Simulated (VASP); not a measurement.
# Li5Ru2 (P6/mmm) in VASP: further runs

Runs on Li5Ru2. Level: PBE. Tasks: single point, relaxation of cell and atoms.

Program: VASP 6.6.1. These are calculated values, not measurements. Logs are shortened: lines on timing, memory, paths and dates and some standing lists are left out, and cuts for length are marked.

**1. The cell of the first run**

The structure is hexagonal, space group P6/mmm (No. 191). The conventional cell has a = 4.383 Å, b = 4.383 Å, c = 7.847 Å, α = 90.00°, β = 90.00°, γ = 120.00°. Li (site symmetry 3m) has 1 Ru at 2.46 Å and 4 Li at 2.53 to 2.94 Å within 3.2 Å. Within 3.3 Å of Li (site symmetry 6/mmm) lie 6 Ru at 2.53 Å. Within 3.2 Å of Ru (site symmetry -6m2) lie 5 Li at 2.46 to 2.53 Å and 3 Ru at 2.53 Å.

The cell was generated, and may not be a known phase.

**2. Single point, PBE**

INCAR reads:

```
SYSTEM = Li5Ru2
PREC = Accurate
ENCUT = 750
EDIFF = 1E-6
ISMEAR = 0
SIGMA = 0.1
LREAL = .False.
LASPH = .True.
NELM = 120
ALGO = Normal
ISIF = 2
LWAVE = .False.
LCHARG = .False.
GGA = PE
NBANDS = 30
GGA_COMPAT = .False.
```

KPOINTS reads:

```
Automatic mesh
0
Gamma
  6 6 2
  0 0 0
```

POSCAR reads:

```
Li5Ru2
1.0
    4.3831749552      0.0000000000      0.0000000000
   -2.1915874776      3.7959408605      0.0000000000
    0.0000000000      0.0000000000      7.8471129845
Li Ru
5 2
Direct
    0.3333333333      0.6666666667      0.3129699421
    0.6666666667      0.3333333333      0.3129699421
    0.6666666667      0.3333333333      0.6870300579
    0.3333333333      0.6666666667      0.6870300579
    0.0000000000      0.0000000000      0.0000000000
    0.3333333333      0.6666666667      0.0000000000
    0.6666666667      0.3333333333      0.0000000000
```

Potentials or basis: VASP PAW PBE potentials, release 64 (Li_sv, Ru_pv).

Run with:

```sh
$ cat potpaw_PBE.64/Li_sv/POTCAR potpaw_PBE.64/Ru_pv/POTCAR > POTCAR
$ mpirun -np 1 vasp_std > vasp.out
```

OUTCAR:

```text
SYSTEM = Li5Ru2
   PREC = Accurate
   ENCUT = 750
   EDIFF = 1E-6
   ISMEAR = 0
   LREAL = .False.
   LASPH = .True.
   NELM = 120
   ISIF = 2
   GGA = PE

 ion  position               nearest neighbor table
   1  0.333  0.667  0.313-   6 2.46   2 2.53   2 2.53   2 2.53
   2  0.667  0.333  0.313-   7 2.46   1 2.53   1 2.53   1 2.53
   3  0.667  0.333  0.687-   7 2.46   4 2.53   4 2.53   4 2.53
   4  0.333  0.667  0.687-   6 2.46   3 2.53   3 2.53   3 2.53
   5  0.000  0.000  0.000-   6 2.53   7 2.53   7 2.53   6 2.53   7 2.53   6 2.53
   6  0.333  0.667  0.000-   1 2.46   4 2.46   5 2.53   7 2.53   7 2.53   5 2.53   5 2.53   7 2.53

   7  0.667  0.333  0.000-   2 2.46   3 2.46   6 2.53   5 2.53   6 2.53   5 2.53   5 2.53   6 2.53

  LATTYP: Found a hexagonal cell.
 ALAT       =     4.3831749552
 C/A-ratio  =     1.7902805762

  Lattice vectors:

 A1 = (   4.3831749552,   0.0000000000,   0.0000000000)
 A2 = (  -2.1915874776,   3.7959408605,   0.0000000000)
 A3 = (   0.0000000000,   0.0000000000,   7.8471129845)

Analysis of symmetry for initial positions (statically):
=====================================================================
 Subroutine PRICEL returns:
 Original cell was already a primitive cell.

 Routine SETGRP: Setting up the symmetry group for a
 hexagonal supercell.

 Subroutine GETGRP returns: Found 24 space group operations
 (whereof 24 operations were pure point group operations)
 out of a pool of 24 trial point group operations.

The static configuration has the point symmetry D_6h.

Analysis of symmetry for dynamics (positions and initial velocities):
=====================================================================
 Subroutine PRICEL returns:
 Original cell was already a primitive cell.

 Routine SETGRP: Setting up the symmetry group for a
 hexagonal supercell.

 Subroutine GETGRP returns: Found 24 space group operations
 (whereof 24 operations were pure point group operations)
 out of a pool of 24 trial point group operations.

The dynamic configuration has the point symmetry D_6h.

 Subroutine INISYM returns: Found 24 space group operations
[... 93 lines left out ...]
   LASPH  =      T    aspherical Exc in radial PAW
   ENCUT  =  750.0 eV  55.12 Ry    7.42 a.u.   9.79  9.79 17.52*2*pi/ulx,y,z
   NELM   =    120;   NELMIN=  2; NELMDL= -5     # of ELM steps
   EDIFF  = 0.1E-05   stopping-criterion for ELM
   LREAL  =      F    real-space projection
   EDIFFG = 0.1E-04   stopping-criterion for IOM
   NSW    =      0    number of steps for IOM
   IBRION =     -1    ionic relax: 0-MD 1-quasi-New 2-CG
   NFREE  =      0    steps in history (QN), initial steepest desc. (CG)
   ISIF   =      2    stress and relaxation
   ISYM   =      2    0-nonsym 1-usesym 2-fastsym
   POTIM  = 0.5000    time-step for ionic-motion
   TEBEG  =    0.0;   TEEND  =   0.0 temperature during run
   PSTRESS=    0.0 pullay stress
   NELECT =      43.0000    total number of electrons
   NUPDOWN=      -1.0000    fix difference up-down
   EMIN   =  10.00;   EMAX   =-10.00  energy-range for DOS
   EFERMI =   0.00;   METHOD = LEGACY
   ISMEAR =     0;   SIGMA  =   0.10  broadening in eV -4-tet -1-fermi 0-gaus
   EFERMI_NEDOS =   21; number of points for ismear=-14 and -15
   IALGO  =     38    algorithm
   IMIX   =      4    mixing-type and parameters
     AMIX     =   0.40;   BMIX     =  1.00
     AMIX_MAG =   1.60;   BMIX_MAG =  1.00
  volume/ion in A,a.u.               =      18.65       125.87
  Fermi-wavevector in a.u.,A,eV,Ry     =   1.130555  2.136439 17.390342  1.278154
  Thomas-Fermi vector in A             =   2.267251
   LORBIT       =      0    0 simple, 1 ext, 2 COOP (PROOUT), +10 PAW based schemes
   GGA     = PE    functional components
   LHFCALC =     F    Hartree Fock is set to
   AEXX    =    0.0000 exact exchange contribution
   IVDW    =     0    specifies the selected vdW correction
   LEPSILON=     F    determine dielectric tensor
   LRPA    =     F    only Hartree local field effects (RPA)
 non-spin polarized calculation
 Gauss-broadening in eV      SIGMA  =   0.10
  energy-cutoff  :      750.00
  volume of cell :      130.56
 maximum number of plane-waves:      6113
 NGX is ok and might be reduce to    40

 number of electron      42.9999991 magnetization

 Free energy of the ion-electron system (eV)
  ---------------------------------------------------
  ext. energy  EPLUGINS =         0.00000000
  ---------------------------------------------------
  free energy    TOTEN  =       -25.13895115 eV

  energy without entropy =      -25.11473440  energy(sigma->0) =      -25.12684277

 E-fermi :   2.6289     XC(G=0):  -8.4349

 val. band max:        2.6041686836   @ k =   0.3333   0.3333   0.5000
 cond. band min:       2.6451894510   @ k =   0.5000  -0.0000   0.5000
 fundamental gap:      0.0410207674
 Fermi energy:         2.6288782321

 k-point     1 :       0.0000    0.0000    0.0000
  band No.  band energies     occupation
      1     -43.9764      2.00000
      2     -43.9730      2.00000
      3     -43.9120      2.00000
      4     -43.9091      2.00000
      5     -42.1138      2.00000
      6     -40.0208      2.00000
[... 451 lines left out ...]
     29       6.4328      0.00000
     30       7.2891      0.00000

------------------------ aborting loop because EDIFF is reached ----------------------------------------

  FORCE on cell =-STRESS in cart. coord.  units (eV):
  Direction    XX          YY          ZZ          XY          YZ          ZX
  --------------------------------------------------------------------------------------
  -------------------------------------------------------------------------------------
  Total       -0.1204900     -0.1204900     -0.1104148      0.0000000      0.0000000     -0.0000000
  in kB       -1.4785758     -1.4785758     -1.3549391      0.0000000      0.0000000     -0.0000000
  external PRESSURE =      -1.4373636 kB  Pullay stress =       0.0000000 kB

 VOLUME and BASIS-vectors are now :
 -----------------------------------------------------------------------------
  energy-cutoff  :      750.00
  volume of cell :      130.56
      direct lattice vectors                 reciprocal lattice vectors
     4.383174955  0.000000000  0.000000000     0.228145125  0.131719650  0.000000000
    -2.191587478  3.795940861  0.000000000     0.000000000  0.263439299  0.000000000
     0.000000000  0.000000000  7.847112984     0.000000000  0.000000000  0.127435402

 POSITION                                       TOTAL-FORCE (eV/Angst)
 -----------------------------------------------------------------------------------
     -0.00000      2.53063      2.45591        -0.000000      0.000000     -0.002941
      2.19159      1.26531      2.45591         0.000000     -0.000000     -0.002941
      2.19159      1.26531      5.39120         0.000000     -0.000000      0.002941
     -0.00000      2.53063      5.39120        -0.000000      0.000000      0.002941
      0.00000      0.00000      0.00000         0.000000     -0.000000      0.000000
     -0.00000      2.53063      0.00000         0.000000     -0.000000      0.000000
      2.19159      1.26531      0.00000        -0.000000     -0.000000      0.000000
 -----------------------------------------------------------------------------------
    total drift:                                0.000000     -0.000000      0.000000

  FREE ENERGIE OF THE ION-ELECTRON SYSTEM (eV)
  ---------------------------------------------------
  free  energy   TOTEN  =       -25.1389511497 eV

  energy  without entropy=      -25.1147343963  energy(sigma->0) =      -25.12684277
```

OSZICAR:

```text
N       E                     dE             d eps       ncg     rms          rms(c)
DAV:   1     0.459063877719E+03    0.45906E+03   -0.25543E+04   856   0.185E+03
DAV:   2     0.666456832656E+01   -0.45240E+03   -0.43732E+03   870   0.492E+02
DAV:   3    -0.216613035737E+02   -0.28326E+02   -0.27610E+02  1294   0.934E+01
DAV:   4    -0.265345394353E+02   -0.48732E+01   -0.47526E+01  1414   0.346E+01
DAV:   5    -0.269335367586E+02   -0.39900E+00   -0.39885E+00  1180   0.793E+00    0.103E+01
DAV:   6    -0.252726738668E+02    0.16609E+01   -0.51271E+00   936   0.103E+01    0.345E+00
DAV:   7    -0.251634505410E+02    0.10922E+00   -0.75730E-01  1050   0.500E+00    0.129E+00
DAV:   8    -0.251551151686E+02    0.83354E-02   -0.21375E-01  1060   0.193E+00    0.126E+00
DAV:   9    -0.251414550901E+02    0.13660E-01   -0.82869E-02   938   0.101E+00    0.325E-01
DAV:  10    -0.251389726235E+02    0.24825E-02   -0.10863E-02   980   0.323E-01    0.139E-01
DAV:  11    -0.251389468042E+02    0.25819E-04   -0.65769E-04  1186   0.131E-01    0.414E-02
DAV:  12    -0.251389546164E+02   -0.78122E-05   -0.49723E-05  1278   0.361E-02    0.175E-02
DAV:  13    -0.251389516003E+02    0.30161E-05   -0.10383E-05   848   0.136E-02    0.318E-03
DAV:  14    -0.251389511497E+02    0.45055E-06   -0.11339E-06   692   0.559E-03
   1 F= -.25138951E+02 E0= -.25126843E+02  d E =-.242168E-01
```

stdout:

```text
POSCAR found type information on POSCAR LiRu
 POSCAR found :  2 types and       7 ions
 scaLAPACK will be used
 LDA part: xc-table for (Slater+PW92), standard interpolation
 POSCAR, INCAR and KPOINTS ok, starting setup
 FFT: planning ... GRIDC
 FFT: planning ... GRID_SOFT
 FFT: planning ... GRID
 WAVECAR not read
 entering main loop
```

Run time: 1.9 min. Hardware: 1 thread of AMD EPYC 7R43 (Zen 3), shared host; peak memory 0.32 GiB.

What came out:

* Free energy: -25.1390 eV
* Pressure: -0.1 GPa
* Band gap on the k mesh: zero (an odd number of electrons rules out a gap without spin polarisation)

Forces in eV/Å, atoms in the order of the input:
```
Li   0.000  0.000 -0.003
Li   0.000  0.000 -0.003
Li   0.000  0.000  0.003
Li   0.000  0.000  0.003
Li   0.000  0.000  0.000
Ru   0.000  0.000  0.000
Ru   0.000  0.000  0.000
```

Levels at points of the mesh, in eV from the Fermi level:
```
           k point  band 20  band 21  band 22  band 23  band 24  band 25
(0.00, 0.00, 0.00)    -1.66    -1.40    -0.30    -0.06    -0.06     3.82
(0.50, 0.00, 0.00)    -0.85     0.08     0.51     0.75     0.80     1.57
(0.00, 0.00, 0.50)    -1.66    -0.29    -0.18    -0.06    -0.06     3.12
(0.50, 0.00, 0.50)    -0.75     0.02     0.06     0.51     0.75     1.76
```

Caveat: the k points lie up to 0.40 Å⁻¹ apart, too coarse for converged energies and pressures of a metal.

**3. Relaxation of cell and atoms, PBE**

This run uses another cell than the first one, of 11.70 Å³/atom.

INCAR reads:

```
SYSTEM = Li5Ru2
PREC     = Accurate       ! precision mode
ENCUT    = 750            ! plane-wave cutoff, eV
EDIFF    = 1E-7           ! SCF threshold, eV
ISMEAR   = 0              ! smearing method
SIGMA    = 0.1            ! smearing width, eV
LREAL    = .FALSE.        ! projectors in reciprocal space
LASPH    = .TRUE.         ! aspherical terms in the spheres
NELM     = 120            ! most SCF steps
ALGO     = Normal         ! electronic algorithm
ISIF     = 3              ! what is computed and relaxed
LWAVE    = .FALSE.        ! write WAVECAR
LCHARG   = .FALSE.        ! write CHGCAR
GGA      = PE             ! functional
IBRION   = 2              ! ionic algorithm
NSW      = 90             ! ionic steps
EDIFFG   = -0.04          ! ionic threshold
GGA_COMPAT= .FALSE.      
NELMIN   = 4
```

KPOINTS reads:

```
regular mesh
0
G
  6 6 2
  0 0 0
```

POSCAR reads:

```
Li5Ru2
1.0
    3.4239495200      0.0000000000      0.0000000000
   -1.7119747600      2.9652272700      0.0000000000
    0.0000000000      0.0000000000      8.0669143500
Li Ru
5 2
Direct
    0.3333333300      0.6666666700      0.3275024500
    0.6666666700      0.3333333300      0.3275024500
    0.6666666700      0.3333333300      0.6724975500
    0.3333333300      0.6666666700      0.6724975500
    0.0000000000      0.0000000000      0.0000000000
    0.3333333300      0.6666666700      0.0000000000
    0.6666666700      0.3333333300      0.0000000000
```

Potentials or basis: VASP PAW PBE potentials, release 64 (Li_sv, Ru_pv).

Run with:

```sh
$ cat potpaw_PBE.64/Li_sv/POTCAR potpaw_PBE.64/Ru_pv/POTCAR > POTCAR
$ mpirun -np 1 vasp_std > vasp.out
```

It took 9 min on 1 thread of AMD EPYC 7R43 (Zen 3), shared host; peak memory 0.24 GiB.

Results (log left out):

| Property | Result |
| --- | --- |
| Free energy | -25.0672 eV |
| Relaxed volume | 18.53 Å³/atom |
| Relaxed cell | a = 4.371 Å, b = 4.371 Å, c = 7.839 Å, α = 90.00°, β = 90.00°, γ = 120.00° |
| Space group after relaxing (to 0.1 Å) | P6/mmm (No. 191) |
| Energy gained by relaxing | 2119.4 meV/atom |
| Ionic steps | 10 |
| Pressure after relaxing | -0.1 GPa |
| Largest force after relaxing | 0.035 eV/Å |
| Band gap on the k mesh | zero (an odd number of electrons rules out a gap without spin polarisation) |

Forces on the atoms (eV/Å):
```
Li   0.000  0.000 -0.035
Li   0.000  0.000 -0.035
Li   0.000  0.000  0.035
Li   0.000  0.000  0.035
Li   0.000  0.000  0.000
Ru   0.000  0.000  0.000
Ru   0.000  0.000  0.000
```

Stress tensor (GPa, compression positive):
```
-0.01  0.00  0.00
 0.00 -0.01  0.00
 0.00  0.00 -0.23
```

The path:
| step | energy change (eV) | largest force (eV/Å) | pressure (GPa) | volume (Å³) |
| --- | --- | --- | --- | --- |
| 1 | 0.0000 | 0.0297 | 94.94 | 81.90 |
| 2 | -11.3913 | 0.6305 | -10.33 | 183.12 |
| 3 | -14.7011 | 0.4671 | -0.72 | 130.30 |
| 4 | -14.7030 | 0.4737 | -1.55 | 132.10 |
| 5 | -14.7736 | 0.3560 | -0.88 | 129.77 |
| 6 | -14.8003 | 0.2005 | -0.01 | 127.31 |
| 7 | -14.8147 | 0.1461 | 0.39 | 126.95 |
| 8 | -14.8221 | 0.0753 | 0.98 | 126.43 |
| 9 | -14.8323 | 0.0528 | 0.41 | 128.13 |
| 10 | -14.8357 | 0.0352 | -0.08 | 129.71 |

Final structure:
```
Li Ru
1.0
     4.37110    0.00000    0.00000
    -2.18555    3.78548    0.00000
     0.00000    0.00000    7.83929
Li Ru
5 2
Direct
  0.33333 0.66667 0.31437
  0.66667 0.33333 0.31437
  0.66667 0.33333 0.68563
  0.33333 0.66667 0.68563
  0.00000 0.00000 0.00000
  0.33333 0.66667 0.00000
  0.66667 0.33333 0.00000
```

Levels at points of the mesh, in eV from the Fermi level:
| k point | band 19 | band 20 | band 21 | band 22 | band 23 | band 24 | band 25 |
| --- | --- | --- | --- | --- | --- | --- | --- |
| (0.00, 0.00, 0.00) | -1.67 | -1.67 | -1.41 | -0.28 | -0.05 | -0.05 | 3.83 |
| (0.50, 0.00, 0.00) | -1.20 | -0.84 | 0.08 | 0.53 | 0.76 | 0.79 | 1.58 |
| (0.00, 0.00, 0.50) | -1.67 | -1.67 | -0.28 | -0.21 | -0.05 | -0.05 | 3.16 |
| (0.50, 0.00, 0.50) | -1.33 | -0.74 | 0.00 | 0.05 | 0.53 | 0.76 | 1.78 |

Caveat: the k points lie up to 0.40 Å⁻¹ apart in the final cell, too coarse for converged energies and pressures of a metal; the volume moved by over 15 % at a fixed basis, so the end points are rough.

The gap in the log of VASP goes by the Fermi energy; the results here count the filled bands.